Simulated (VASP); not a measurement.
# Si (Fd-3m) in VASP: vibrations by perturbation theory with LDA

Aim: the vibrations by perturbation theory of Si with LDA.

All numbers are computed with VASP 6.6.1; they aren't measurements. Logs are shortened: lines on timing, memory, paths and dates and some standing lists are left out, and cuts for length are marked.

**1. The cell of the first run**

The structure is cubic, space group Fd-3m (No. 227). The conventional cell has a = 5.402 Å, b = 5.402 Å, c = 5.402 Å, α = 90.00°, β = 90.00°, γ = 90.00°. Si (site symmetry -43m) has 4 Si at 2.34 Å within 3.1 Å.

**2. Vibrations by perturbation theory, LDA**

INCAR

```
SYSTEM = Si
PREC = Accurate
ENCUT = 500
EDIFF = 1E-8
ISMEAR = 0
SIGMA = 0.01
LREAL = .FALSE.
LASPH = .TRUE.
NELM = 120
ALGO = Normal
ISIF = 2
LWAVE = .FALSE.
LCHARG = .TRUE.
GGA = CA
IBRION = 8
NSW = 1
LEPSILON = .TRUE.
GGA_COMPAT = .FALSE.
```

KPOINTS

```
regular mesh
0
G
  10 10 10
  0 0 0
```

POSCAR

```
Si
1.0
    0.0000000000      2.7009711380      2.7009711380
    2.7009711380      0.0000000000      2.7009711380
    2.7009711380      2.7009711380      0.0000000000
Si
2
Direct
    0.7500000000      0.7500000000      0.7500000000
    0.5000000000      0.5000000000      0.5000000000
```

Potentials or basis: VASP PAW LDA potentials, release 64 (Si).

Command:

```sh
cat potpaw_LDA.64/Si/POTCAR > POTCAR
mpirun -np 1 vasp_std > vasp.out
```

OUTCAR:

```text
SYSTEM = Si
   PREC = Accurate
   ENCUT = 500
   EDIFF = 1E-8
   ISMEAR = 0
   LREAL = .FALSE.
   LASPH = .TRUE.
   NELM = 120
   ISIF = 2
   GGA = CA
   IBRION = 8
   NSW = 1
   LEPSILON = .TRUE.

 ion  position               nearest neighbor table
   1  0.750  0.750  0.750-   2 2.34   2 2.34   2 2.34   2 2.34
   2  0.500  0.500  0.500-   1 2.34   1 2.34   1 2.34   1 2.34

  LATTYP: Found a face centered cubic cell.
 ALAT       =     5.4019422760

  Lattice vectors:

 A1 = (   0.0000000000,   2.7009711380,   2.7009711380)
 A2 = (   2.7009711380,   0.0000000000,   2.7009711380)
 A3 = (   2.7009711380,   2.7009711380,   0.0000000000)

Analysis of symmetry for initial positions (statically):
=====================================================================
 Subroutine PRICEL returns:
 Original cell was already a primitive cell.

 Routine SETGRP: Setting up the symmetry group for a
 face centered cubic supercell.

 Subroutine GETGRP returns: Found 48 space group operations
 (whereof 24 operations were pure point group operations)
 out of a pool of 48 trial point group operations.

The static configuration has the point symmetry T_d .
 The point group associated with its full space group is O_h .

Analysis of symmetry for dynamics (positions and initial velocities):
=====================================================================
 Subroutine PRICEL returns:
 Original cell was already a primitive cell.

 Routine SETGRP: Setting up the symmetry group for a
 face centered cubic supercell.

 Subroutine GETGRP returns: Found 48 space group operations
 (whereof 24 operations were pure point group operations)
 out of a pool of 48 trial point group operations.

The dynamic configuration has the point symmetry T_d .
 The point group associated with its full space group is O_h .

 Subroutine INISYM returns: Found 48 space group operations
 (whereof 24 operations are pure point group operations),
 and found     1 'primitive' translations

----------------------------------------------------------------------------------------

                                     Primitive cell

  volume of cell :      39.4085

  direct lattice vectors                    reciprocal lattice vectors
     0.000000000  2.700971138  2.700971138    -0.185118602  0.185118602  0.185118602
     2.700971138  0.000000000  2.700971138     0.185118602 -0.185118602  0.185118602
     2.700971138  2.700971138  0.000000000     0.185118602  0.185118602 -0.185118602

  length of vectors
     3.819750015  3.819750015  3.819750015     0.320634823  0.320634823  0.320634823

  position of ions in fractional coordinates (direct lattice)
     0.750000000  0.750000000  0.750000000
     0.500000000  0.500000000  0.500000000

  ion indices of the primitive-cell ions
   primitive index   ion index
                 1           1
                 2           2

----------------------------------------------------------------------------------------

 KPOINTS: regular mesh

Automatic generation of k-mesh.
[... 412 lines left out ...]
 ------------------------------------------------------
          14.521541     0.000000     0.000000
          -0.000000    14.521541     0.000000
           0.000000     0.000000    14.521541
 ------------------------------------------------------

 Free energy of the ion-electron system (eV)
  ---------------------------------------------------
  ---------------------------------------------------
  free energy    TOTEN  =        -1.46734500 eV

  energy without entropy =       -1.46734500

------------------------ aborting loop because EDIFF is reached ----------------------------------------

--------------------------------------- Ionic step        2  -------------------------------------------

------------------------ aborting loop because EDIFF is reached ----------------------------------------

--------------------------------------- Ionic step        3  -------------------------------------------

------------------------ aborting loop because EDIFF is reached ----------------------------------------

 PIEZOELECTRIC TENSOR FIELD DIRECTION 3  (e Angst)
 -----------------------------------------------------------------------------
     0.00188 -0.00000  0.00000           (  0.00001 -0.00000  0.00000)
    -0.00000  0.00188  0.00000           ( -0.00000  0.00001  0.00000)
     0.00000  0.00000 -0.00809           (  0.00000  0.00000  0.00000)

 PIEZOELECTRIC TENSOR FIELD DIRECTION 3  (C/m^2)
 -----------------------------------------------------------------------------
     0.00076 -0.00000  0.00000
    -0.00000  0.00076  0.00000
     0.00000  0.00000 -0.00329

--------------------------------------- Ionic step        4  -------------------------------------------

 Free energy of the ion-electron system (eV)
  ---------------------------------------------------
  ---------------------------------------------------
  free energy    TOTEN  =        -0.01772309 eV

  energy without entropy =       -0.01772309

------------------------ aborting loop because EDIFF is reached ----------------------------------------

 INTERNAL STRAIN TENSOR  FOR ION    1  DIRECTION 1   (eV/Angst):
 -----------------------------------------------------------------------------
     0.00447  0.00000  0.00000
     0.00000 -0.00140 -9.65792
     0.00000 -9.65792 -0.00140

 MACROSCOPIC STATIC DIELECTRIC TENSOR (including local field effects in DFT)
 ------------------------------------------------------
          13.722958    -0.000000    -0.000000
           0.000000    13.722958     0.000000
           0.000000     0.000000    13.722958
 ------------------------------------------------------

 PIEZOELECTRIC TENSOR (including local field effects)  for field in x, y, z        (e  Angst)
          XX          YY          ZZ          XY          YZ          ZX
  --------------------------------------------------------------------------------
  x     0.00000    -0.00000    -0.00000     0.00000     0.00000    -0.00000
  y     0.00000    -0.00000     0.00000     0.00000     0.00000    -0.00000
  z     0.00000     0.00000     0.00000    -0.00000     0.00000     0.00000

 PIEZOELECTRIC TENSOR (including local field effects)  for field in x, y, z        (C/m^2)
          XX          YY          ZZ          XY          YZ          ZX
  --------------------------------------------------------------------------------
  x     0.00000    -0.00000    -0.00000     0.00000     0.00000    -0.00000
  y     0.00000    -0.00000     0.00000     0.00000     0.00000    -0.00000
  z     0.00000     0.00000     0.00000    -0.00000     0.00000     0.00000

 BORN EFFECTIVE CHARGES (including local field effects) (in |e|, cummulative output)
 ---------------------------------------------------------------------------------
 ion    1
    1     0.00000     0.00000    -0.00000
    2    -0.00000    -0.00000     0.00000
    3     0.00000     0.00000    -0.00000
 ion    2
    1     0.00000     0.00000     0.00000
    2     0.00000     0.00000    -0.00000
    3     0.00000     0.00000     0.00000

 INTERNAL STRAIN TENSOR FOR ION    2 for displacements in x,y,z  (eV/Angst):
          X           Y           Z          XY          YZ          ZX
  --------------------------------------------------------------------------------
  x     0.00000     0.00000     0.00000     0.00000     9.65792     0.00000
  y     0.00000     0.00000     0.00000     0.00000     0.00000     9.65792
  z     0.00000     0.00000     0.00000     9.65792     0.00000     0.00000

 SECOND DERIVATIVES (NOT SYMMETRIZED)
 ------------------------------------
               1X          1Y          1Z          2X          2Y          2Z
  1X   -13.599788    0.000000    0.000000   13.599788    0.000000    0.000000
  1Y     0.000000  -13.599788    0.000000    0.000000   13.599788    0.000000
  1Z     0.000000    0.000000  -13.599788    0.000000    0.000000   13.599788
  2X    13.599788    0.000000    0.000000  -13.599788    0.000000    0.000000
  2Y     0.000000   13.599788    0.000000    0.000000  -13.599788    0.000000
  2Z     0.000000    0.000000   13.599788    0.000000    0.000000  -13.599788

 Eigenvectors and eigenvalues of the dynamical matrix
 ----------------------------------------------------

   1 f  =   15.384897 THz    96.666156 2PiTHz  513.184911 cm-1    63.626791 meV
             X         Y         Z           dx          dy          dz
      4.051457  4.051457  4.051457     0.000000   -0.707107    0.000000
      2.700971  2.700971  2.700971     0.000000    0.707107    0.000000
[... 21 lines left out ...]
   6 f  =    0.000000 THz     0.000000 2PiTHz    0.000000 cm-1     0.000000 meV
             X         Y         Z           dx          dy          dz
      4.051457  4.051457  4.051457     0.000000    0.000000    0.707107
      2.700971  2.700971  2.700971     0.000000    0.000000    0.707107

--------------------------------------------------------------------------------------------------------

 MACROSCOPIC STATIC DIELECTRIC TENSOR IONIC CONTRIBUTION
 ------------------------------------------------------
           0.000000    -0.000000     0.000000
          -0.000000     0.000000    -0.000000
           0.000000    -0.000000     0.000000
 ------------------------------------------------------

 ELASTIC MODULI CONTR FROM IONIC RELAXATION (kBar)
 Direction    XX          YY          ZZ          XY          YZ          ZX
 --------------------------------------------------------------------------------
 XX          -0.0000     -0.0000     -0.0000     -0.0000     -0.0000     -0.0000
 YY          -0.0000     -0.0000     -0.0000     -0.0000     -0.0000     -0.0000
 ZZ          -0.0000     -0.0000     -0.0000     -0.0000     -0.0000     -0.0000
 XY          -0.0000     -0.0000     -0.0000   -278.8403      0.0000      0.0000
 YZ          -0.0000     -0.0000     -0.0000      0.0000   -278.8403      0.0000
 ZX          -0.0000     -0.0000     -0.0000      0.0000      0.0000   -278.8403
 --------------------------------------------------------------------------------

 PIEZOELECTRIC TENSOR IONIC CONTR  for field in x, y, z        (C/m^2)
          XX          YY          ZZ          XY          YZ          ZX
  --------------------------------------------------------------------------------
  x     0.00000     0.00000     0.00000     0.00000     0.00000     0.00000
  y     0.00000     0.00000     0.00000    -0.00000     0.00000     0.00000
  z     0.00000     0.00000     0.00000     0.00000     0.00000     0.00000
```

It used 230 s of CPU time on 1 thread of Intel Xeon 8481C, on a shared host.

Results:

- Electronic dielectric tensor (diagonal): 13.72
- Born charges (mean of the diagonal): Si +0.00 e
- Highest phonon frequency at Γ: 513 cm⁻¹

Phonon frequencies in cm⁻¹ (negative: imaginary):
```csv
q point,frequencies
"(0.000, 0.000, 0.000)",0 0 0 513 513 513
```

Electronic dielectric tensor:
```
13.72  0.00  0.00
 0.00 13.72  0.00
 0.00  0.00 13.72
```

Born effective charge tensors (e):
atom 1, Si
```
0.00 0.00 0.00
0.00 0.00 0.00
0.00 0.00 0.00
```
atom 2, Si
```
0.00 0.00 0.00
0.00 0.00 0.00
0.00 0.00 0.00
```
